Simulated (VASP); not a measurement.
# KNbO3 (P4mm) in VASP: a series of runs

The runs below take KNbO3 through single point, with BLYP, revPBE, RPBE.

All numbers are computed with VASP 6.6.1; they aren't measurements. Logs are shortened: lines on timing, memory, paths and dates and some standing lists are left out, and cuts for length are marked.

### 1 The cell of the first run

Symmetry: P4mm, No. 99, tetragonal system. Conventional cell: a = 3.996 Å, b = 3.996 Å, c = 4.063 Å, α = 90.00°, β = 90.00°, γ = 90.00°. K (site symmetry 4mm) has 12 O at 2.79 to 2.91 Å and 8 Nb at 3.44 to 3.52 Å within 3.7 Å. Nb (site symmetry 4mm) has 6 O at 1.85 to 2.21 Å within 2.5 Å. O (site symmetry 4mm) has 2 Nb at 1.85 to 2.21 Å within 2.5 Å. O (site symmetry 2mm) has 2 Nb at 2.00 Å and 4 K at 2.79 to 2.91 Å and 8 O at 2.83 to 2.86 Å within 3.0 Å.

### 2 Single point, BLYP

INCAR reads:

```
SYSTEM = KNbO3
AGGAC    = 1.0          
AGGAX    = 1.0          
ALDAC    = 0.0          
ALDAX    = 1.0          
ALGO     = Normal         ! electronic algorithm
EDIFF    = 1E-6           ! SCF threshold, eV
ENCUT    = 600            ! plane-wave cutoff, eV
GGA      = B5             ! functional
GGA_COMPAT= .False.      
ISIF     = 2              ! what is computed and relaxed
ISMEAR   = 0              ! smearing method
LASPH    = .True.         ! aspherical terms in the spheres
LCHARG   = .False.        ! write CHGCAR
LREAL    = .False.        ! projectors in reciprocal space
LWAVE    = .False.        ! write WAVECAR
NBANDS   = 28             ! bands
NELM     = 120            ! most SCF steps
PREC     = Accurate       ! precision mode
SIGMA    = 0.01           ! smearing width, eV
```

KPOINTS reads:

```
k-points
0
Gamma
  6 6 6
  0 0 0
```

POSCAR reads:

```
KNbO3
1.0
    3.9960000000      0.0000000000      0.0000000000
    0.0000000000      3.9960000000      0.0000000000
    0.0000000000      0.0000000000      4.0630000000
K Nb O
1 1 3
Direct
    0.0000000000      0.0000000000      0.0180000000
    0.5000000000      0.5000000000      0.5000000000
    0.5000000000      0.5000000000      0.0440000000
    0.5000000000      0.0000000000      0.5400000000
    0.0000000000      0.5000000000      0.5400000000
```

Potentials or basis: VASP PAW PBE potentials, release 64 (K_sv, Nb_sv, O).

Launch:

```sh
$ cat potpaw_PBE.64/K_sv/POTCAR potpaw_PBE.64/Nb_sv/POTCAR potpaw_PBE.64/O/POTCAR > POTCAR
$ mpirun -np 1 vasp_std > vasp.out
```

OUTCAR:

```text
SYSTEM = KNbO3
   EDIFF = 1E-6
   ENCUT = 600
   GGA = B5
   ISIF = 2
   ISMEAR = 0
   LASPH = .True.
   LREAL = .False.
   NELM = 120
   PREC = Accurate

 ion  position               nearest neighbor table
   1  0.000  0.000  0.018-   4 2.79   5 2.79   5 2.79   4 2.79   3 2.83   3 2.83   3 2.83   3 2.83

   2  0.500  0.500  0.500-   3 1.85   4 2.00   5 2.00   4 2.00   5 2.00   3 2.21
   3  0.500  0.500  0.044-   2 1.85   2 2.21   1 2.83   1 2.83   1 2.83   1 2.83
   4  0.500  0.000  0.540-   2 2.00   2 2.00   1 2.79   1 2.79
   5  0.000  0.500  0.540-   2 2.00   2 2.00   1 2.79   1 2.79

  LATTYP: Found a simple tetragonal cell.
 ALAT       =     3.9960000000
 C/A-ratio  =     1.0167667668

  Lattice vectors:

 A1 = (   3.9960000000,   0.0000000000,   0.0000000000)
 A2 = (   0.0000000000,   3.9960000000,   0.0000000000)
 A3 = (   0.0000000000,   0.0000000000,   4.0630000000)

Analysis of symmetry for initial positions (statically):
=====================================================================
 Subroutine PRICEL returns:
 Original cell was already a primitive cell.

 Routine SETGRP: Setting up the symmetry group for a
 simple tetragonal supercell.

 Subroutine GETGRP returns: Found  8 space group operations
 (whereof  8 operations were pure point group operations)
 out of a pool of 16 trial point group operations.

The static configuration has the point symmetry C_4v.

Analysis of symmetry for dynamics (positions and initial velocities):
=====================================================================
 Subroutine PRICEL returns:
 Original cell was already a primitive cell.

 Routine SETGRP: Setting up the symmetry group for a
 simple tetragonal supercell.

 Subroutine GETGRP returns: Found  8 space group operations
 (whereof  8 operations were pure point group operations)
 out of a pool of 16 trial point group operations.

The dynamic configuration has the point symmetry C_4v.

 Subroutine INISYM returns: Found  8 space group operations
 (whereof  8 operations are pure point group operations),
 and found     1 'primitive' translations

----------------------------------------------------------------------------------------

                                     Primitive cell

  volume of cell :      64.8780

  direct lattice vectors                    reciprocal lattice vectors
     3.996000000  0.000000000  0.000000000     0.250250250  0.000000000  0.000000000
     0.000000000  3.996000000  0.000000000     0.000000000  0.250250250  0.000000000
     0.000000000  0.000000000  4.063000000     0.000000000  0.000000000  0.246123554

  length of vectors
     3.996000000  3.996000000  4.063000000     0.250250250  0.250250250  0.246123554

  position of ions in fractional coordinates (direct lattice)
     0.000000000  0.000000000  0.018000000
     0.500000000  0.500000000  0.500000000
     0.500000000  0.500000000  0.044000000
     0.500000000  0.000000000  0.540000000
     0.000000000  0.500000000  0.540000000

  ion indices of the primitive-cell ions
   primitive index   ion index
                 1           1
                 2           2
                 3           3
                 4           4
                 5           5

----------------------------------------------------------------------------------------

 KPOINTS: k-points

Automatic generation of k-mesh.
 Grid dimensions read from file:
 generate k-points for:    6    6    6

 Generating k-lattice:

  Cartesian coordinates                     Fractional coordinates (reciprocal lattice)
     0.041708375  0.000000000  0.000000000     0.166666667  0.000000000  0.000000000
     0.000000000  0.041708375  0.000000000     0.000000000  0.166666667  0.000000000
     0.000000000  0.000000000  0.041020592     0.000000000  0.000000000  0.166666667

  Length of vectors
     0.041708375  0.041708375  0.041020592

  Shift w.r.t. Gamma in fractional coordinates (k-lattice)
     0.000000000  0.000000000  0.000000000

 Subroutine IBZKPT returns following result:
 ===========================================

 Found     40 irreducible k-points:

 Following reciprocal coordinates:
            Coordinates               Weight
  0.000000  0.000000  0.000000      1.000000
  0.166667  0.000000  0.000000      4.000000
  0.333333  0.000000  0.000000      4.000000
  0.500000  0.000000  0.000000      2.000000
  0.166667  0.166667  0.000000      4.000000
  0.333333  0.166667  0.000000      8.000000
[... 16 lines left out ...]
  0.333333  0.000000  0.333333      8.000000
  0.500000  0.000000  0.333333      4.000000
 [... further k-points ...]
   k-points           NKPTS =     40   k-points in BZ     NKDIM =     40   number of bands    NBANDS=     28
   number of dos      NEDOS =    301   number of ions     NIONS =      5
   total plane-waves  NPLWV =  32768
   dimension x,y,z NGX =    32 NGY =   32 NGZ =   32
   dimension x,y,z NGXF=    64 NGYF=   64 NGZF=   64
   ions per type =               1   1   3
[... 64 lines left out ...]
 cond. band min:       5.2235725416   @ k =   0.0000   0.0000   0.0000
 fundamental gap:      1.6205604092
 Fermi energy:         3.6952728880

 k-point     1 :       0.0000    0.0000    0.0000
  band No.  band energies     occupation
      1     -51.2197      2.00000
      2     -27.4739      2.00000
      3     -27.3466      2.00000
      4     -27.3466      2.00000
      5     -23.8504      2.00000
      6     -13.5055      2.00000
[... 20 lines left out ...]
     27      11.5625      0.00000
     28      11.6867      0.00000

 k-point     2 :       0.1667    0.0000    0.0000
  band No.  band energies     occupation
      1     -51.2191      2.00000
      2     -27.4728      2.00000
      3     -27.3811      2.00000
      4     -27.3455      2.00000
      5     -23.8437      2.00000
      6     -13.4639      2.00000
[... 20 lines left out ...]
     27      11.9213      0.00000
     28      12.0180      0.00000

 k-point     3 :       0.3333    0.0000    0.0000
  band No.  band energies     occupation
      1     -51.2179      2.00000
      2     -27.4706      2.00000
      3     -27.4485      2.00000
      4     -27.3432      2.00000
      5     -23.8306      2.00000
      6     -13.4679      2.00000
[... 20 lines left out ...]
     27      12.6779      0.00000
     28      12.9942      0.00000

 k-point     4 :       0.5000    0.0000    0.0000
  band No.  band energies     occupation
      1     -51.2173      2.00000
      2     -27.4820      2.00000
      3     -27.4691      2.00000
      4     -27.3420      2.00000
      5     -23.8240      2.00000
      6     -13.4849      2.00000
[... 20 lines left out ...]
     27      13.0484      0.00000
     28      13.7979      0.00000

 k-point     5 :       0.1667    0.1667    0.0000
  band No.  band energies     occupation
      1     -51.2185      2.00000
      2     -27.4717      2.00000
      3     -27.3804      2.00000
      4     -27.3791      2.00000
      5     -23.8381      2.00000
      6     -13.3986      2.00000
[... 20 lines left out ...]
     27      12.2641      0.00000
     28      12.2947      0.00000

 k-point     6 :       0.3333    0.1667    0.0000
  band No.  band energies     occupation
      1     -51.2174      2.00000
      2     -27.4694      2.00000
      3     -27.4468      2.00000
      4     -27.3770      2.00000
      5     -23.8269      2.00000
      6     -13.3729      2.00000
[... 463 lines left out ...]
      5     -23.8326      2.00000
      6     -13.4354      2.00000
[... 20 lines left out ...]
     27      12.5471      0.00000
     28      13.1033      0.00000

 k-point    22 :       0.1667    0.0000    0.3333
  band No.  band energies     occupation
      1     -51.2177      2.00000
      2     -27.5571      2.00000
      3     -27.3776      2.00000
      4     -27.3426      2.00000
      5     -23.8289      2.00000
      6     -13.3247      2.00000
[... 20 lines left out ...]
     27      12.7970      0.00000
     28      13.2708      0.00000

 k-point    23 :       0.3333    0.0000    0.3333
  band No.  band energies     occupation
      1     -51.2166      2.00000
      2     -27.5536      2.00000
      3     -27.4442      2.00000
      4     -27.3404      2.00000
      5     -23.8215      2.00000
      6     -13.2305      2.00000
[... 20 lines left out ...]
     27      13.2703      0.00000
     28      13.9681      0.00000

 k-point    24 :       0.5000    0.0000    0.3333
  band No.  band energies     occupation
      1     -51.2160      2.00000
      2     -27.5517      2.00000
      3     -27.4770      2.00000
      4     -27.3393      2.00000
      5     -23.8179      2.00000
      6     -13.2099      2.00000
[... 20 lines left out ...]
     27      13.5120      0.00000
     28      14.1551      0.00000

 [... further k-points ...]

------------------------ aborting loop because EDIFF is reached ----------------------------------------

  FORCE on cell =-STRESS in cart. coord.  units (eV):
  Direction    XX          YY          ZZ          XY          YZ          ZX
  --------------------------------------------------------------------------------------
  -------------------------------------------------------------------------------------
  Total        2.8825869      2.8825869      4.0104229      0.0000000     -0.0000000      0.0000000
  in kB       71.1861018     71.1861018     99.0382542      0.0000000     -0.0000000      0.0000000
  external PRESSURE =      80.4701526 kB  Pullay stress =       0.0000000 kB

 VOLUME and BASIS-vectors are now :
 -----------------------------------------------------------------------------
  energy-cutoff  :      600.00
  volume of cell :       64.88
      direct lattice vectors                 reciprocal lattice vectors
     3.996000000  0.000000000  0.000000000     0.250250250  0.000000000  0.000000000
     0.000000000  3.996000000  0.000000000     0.000000000  0.250250250  0.000000000
     0.000000000  0.000000000  4.063000000     0.000000000  0.000000000  0.246123554

 POSITION                                       TOTAL-FORCE (eV/Angst)
 -----------------------------------------------------------------------------------
      0.00000      0.00000      0.07313        -0.000000     -0.000000     -0.029938
      1.99800      1.99800      2.03150        -0.000000      0.000000      0.400603
      1.99800      1.99800      0.17877        -0.000000     -0.000000     -0.387710
      1.99800      0.00000      2.19402         0.000000     -0.000000      0.008523
      0.00000      1.99800      2.19402        -0.000000     -0.000000      0.008523
 -----------------------------------------------------------------------------------
    total drift:                                0.000000     -0.000000      0.000473

  FREE ENERGIE OF THE ION-ELECTRON SYSTEM (eV)
  ---------------------------------------------------
  free  energy   TOTEN  =       -37.1556575994 eV

  energy  without entropy=      -37.1556575994  energy(sigma->0) =      -37.15565760
```

Run time: 39 s. Hardware: 1 thread of Intel Xeon 6975P-C (Granite Rapids), shared host; peak memory 0.23 GiB.

What came out:

```yaml
Free_energy: -37.1557 eV
Pressure: 8.0 GPa
Largest_force: 0.401 eV/Å
Band_gap_on_the_k_mesh: 1.62 eV (least direct gap 2.47 eV)
```

Forces in eV/Å, atoms in the order of the input:
```
K    0.000  0.000 -0.030
Nb   0.000  0.000  0.401
O    0.000  0.000 -0.388
O    0.000  0.000  0.009
O    0.000  0.000  0.009
```

Caveat: the cell stands under pressure; the PAW data sets were made with another functional, which shifts forces and pressure a little.

### 3 Single point, revPBE

INCAR reads:

```
SYSTEM = KNbO3
ALGO     = Normal         ! electronic algorithm
EDIFF    = 1E-6           ! SCF threshold, eV
ENCUT    = 600            ! plane-wave cutoff, eV
GGA      = RE             ! functional
GGA_COMPAT= .FALSE.      
ISIF     = 2              ! what is computed and relaxed
ISMEAR   = 0              ! smearing method
LASPH    = .TRUE.         ! aspherical terms in the spheres
LCHARG   = .FALSE.        ! write CHGCAR
LREAL    = .FALSE.        ! projectors in reciprocal space
LWAVE    = .FALSE.        ! write WAVECAR
NBANDS   = 28             ! bands
NELM     = 120            ! most SCF steps
PREC     = Accurate       ! precision mode
SIGMA    = 0.01           ! smearing width, eV
```

KPOINTS reads:

```
k-points
0
G
  6 6 6
  0 0 0
```

POSCAR is that of step 2.

Potentials or basis: VASP PAW PBE potentials, release 64 (K_sv, Nb_sv, O).

Launch:

```sh
$ cat potpaw_PBE.64/K_sv/POTCAR potpaw_PBE.64/Nb_sv/POTCAR potpaw_PBE.64/O/POTCAR > POTCAR
$ mpirun -np 1 vasp_std > vasp.out
```

Wall time 28 s (1 thread of Intel Xeon 6975P-C (Granite Rapids), shared host); peak memory 0.23 GiB.

The run converged. Its results:

```yaml
Free_energy: -37.1281 eV
Pressure: 6.1 GPa
Largest_force: 0.146 eV/Å
Band_gap_on_the_k_mesh: 1.60 eV (least direct gap 2.44 eV)
```

Forces on the atoms (eV/Å):
```
K    0.000  0.000 -0.004
Nb   0.000  0.000  0.146
O    0.000  0.000 -0.102
O    0.000  0.000 -0.020
O    0.000  0.000 -0.020
```

Stress tensor (GPa, compression positive):
```
5.15 0.00 0.00
0.00 5.15 0.00
0.00 0.00 7.86
```

Levels at points of the mesh, in eV from the valence-band top:
```csv
k point,band 16,band 17,band 18,band 19,band 20,band 21,band 22,band 23,band 24,band 25
"(0.00, 0.00, 0.00)",-1.62,-1.17,-1.07,-0.85,-0.85,1.60,2.25,2.25,5.43,5.57
"(0.50, 0.00, 0.00)",-2.19,-2.07,-1.57,-1.53,-1.18,2.34,4.13,4.26,5.50,7.72
"(0.50, 0.50, 0.00)",-2.92,-1.65,-1.59,-1.59,-0.03,4.27,4.27,5.19,6.21,9.85
"(0.00, 0.00, 0.50)",-2.04,-2.03,-1.56,-0.84,-0.84,1.70,4.24,4.24,5.45,8.04
"(0.50, 0.00, 0.50)",-2.78,-1.46,-1.45,-1.44,-0.25,4.16,4.27,5.13,6.71,9.77
"(0.50, 0.50, 0.50)",-3.90,-3.90,-0.22,-0.22,0.00,5.23,5.23,5.25,8.63,8.93
```

Caveat: the cell stands under pressure; the PAW data sets were made with another functional, which shifts forces and pressure a little. A k mesh can miss the band edges.

### 4 Single point, RPBE

INCAR reads:

```
  PREC = Accurate
  ENCUT = 600
  EDIFF = 1E-6
  ISMEAR = 0
  SIGMA = 0.01
  LREAL = False
  LASPH = True
  NELM = 120
  ALGO = Normal
  ISIF = 2
  LWAVE = False
  LCHARG = False
  GGA = RP
  NBANDS = 28
  GGA_COMPAT = False
```

KPOINTS reads:

```
Automatic mesh
0
Gamma
  6 6 6
```

POSCAR is that of step 3.

Launch:

```sh
$ cat potpaw_PBE.64/K_sv/POTCAR potpaw_PBE.64/Nb_sv/POTCAR potpaw_PBE.64/O/POTCAR > POTCAR
$ mpirun -np 1 vasp_std > vasp.out
```

Wall time 29 s (1 thread of Intel Xeon 6975P-C (Granite Rapids), shared host); peak memory 0.23 GiB.

It converged, with:

```yaml
Free_energy: -36.8646 eV
Pressure: 7.1 GPa
Largest_force: 0.131 eV/Å
Band_gap_on_the_k_mesh: 1.60 eV (least direct gap 2.45 eV)
```

Forces in eV/Å, atoms in the order of the input:
```
K    0.000  0.000  0.002
Nb   0.000  0.000  0.131
O    0.000  0.000 -0.094
O    0.000  0.000 -0.019
O    0.000  0.000 -0.019
```

Stress tensor (GPa, compression positive):
```
6.20 0.00 0.00
0.00 6.20 0.00
0.00 0.00 8.90
```

Levels at points of the mesh, in eV from the valence-band top:
```csv
k point,band 17,band 18,band 19,band 20,band 21,band 22,band 23,band 24
"(0.00, 0.00, 0.00)",-1.17,-1.07,-0.85,-0.85,1.60,2.26,2.26,5.42
"(0.50, 0.00, 0.00)",-2.06,-1.57,-1.53,-1.18,2.35,4.13,4.26,5.50
"(0.50, 0.50, 0.00)",-1.65,-1.59,-1.59,-0.03,4.27,4.27,5.19,6.22
"(0.00, 0.00, 0.50)",-2.02,-1.55,-0.83,-0.83,1.71,4.24,4.24,5.44
"(0.50, 0.00, 0.50)",-1.46,-1.45,-1.44,-0.25,4.17,4.27,5.14,6.70
"(0.50, 0.50, 0.50)",-3.89,-0.22,-0.22,0.00,5.23,5.23,5.25,8.66
```

Caveat: the cell stands under pressure; the PAW data sets were made with another functional, which shifts forces and pressure a little. Expect the measured gap to be larger: semilocal functionals such as RPBE lack the derivative discontinuity.

### 5 Summary

```tsv
level	gap on the mesh (eV)	pressure (GPa)	largest force (eV/Å)
BLYP	1.62	8.0	0.40
revPBE	1.60	6.1	0.15
RPBE	1.60	7.1	0.13
```

Alike in all rows: task single point; potentials or basis VASP PAW PBE potentials, release 64 (K_sv, Nb_sv, O); no spin polarisation; cell as given; k mesh 6 × 6 × 6; cutoff (eV) 600; smearing gaussian 0.01 eV.

On the cell as given the gap runs from 1.60 eV (revPBE) to 1.62 eV (BLYP). The pressure there spans 6.1 GPa (revPBE) to 8.0 GPa (BLYP); a positive pressure means that this level wants a larger cell, a negative one a smaller.

Caveats: the cell stands under pressure; the PAW data sets were made with another functional, which shifts forces and pressure a little.

Total energies depend on the potentials used, so only differences within one code and one set of settings carry meaning.
